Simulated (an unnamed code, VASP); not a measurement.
Os3N2: VASP beside the unnamed code

```
Os N
1.0
     3.03791    0.00000    0.00000
    -1.51895    2.63090    0.00000
     0.00000    0.00000    9.58465
Os N
3 2
Direct
  0.00000 0.00000 0.00000
  0.33333 0.66667 0.77047
  0.66667 0.33333 0.22953
  0.33333 0.66667 0.30569
  0.66667 0.33333 0.69431
```

Alike in both runs: functional PBE; k mesh 12 × 12 × 6; occupations gaussian, width 0.1 eV; no spin polarisation.

The unnamed code relaxed the structure, and its values are those at the end. VASP's run is a single point on that final structure, the one shown.

```csv
,VASP,unnamed code
version,VASP 6.6.1,unnamed code
potentials or method,"VASP PAW PBE potentials, release 64 (Os, N)","scalar-relativistic, plane waves, PAW"
plane-wave cutoff (eV),520,420
valence electrons in the cell,34,58
```

```tsv
	VASP	unnamed code	unnamed code less VASP
gap on the k mesh at the Fermi level (eV)	none	none	-
pressure (GPa)	2.2	0.0	-2.17
rms of the force components (eV/Å)	0.133	0.000	-0.1330
```

A gap of «none» marks a metal or a gap that the smearing closes. VASP's potentials hold 34 valence electrons a cell and the unnamed code's 58, so a difference there can come from the potentials and not from the codes.

Neither program's run includes spin-orbit coupling.

How long it took:

- unnamed code: 5.7 min of wall time on 1 thread of an Arm Neoverse V2, started by `dft run input.yaml --threads 1 --pin off --max-ram 2560MiB --backend cpu --events-out ev --progress --plain --runs-dir out`.

Each time is that of a single run on a host shared with other jobs, which can slow it. The unnamed code's time covers its whole relaxation, of 31 steps. The unnamed code was a development build.
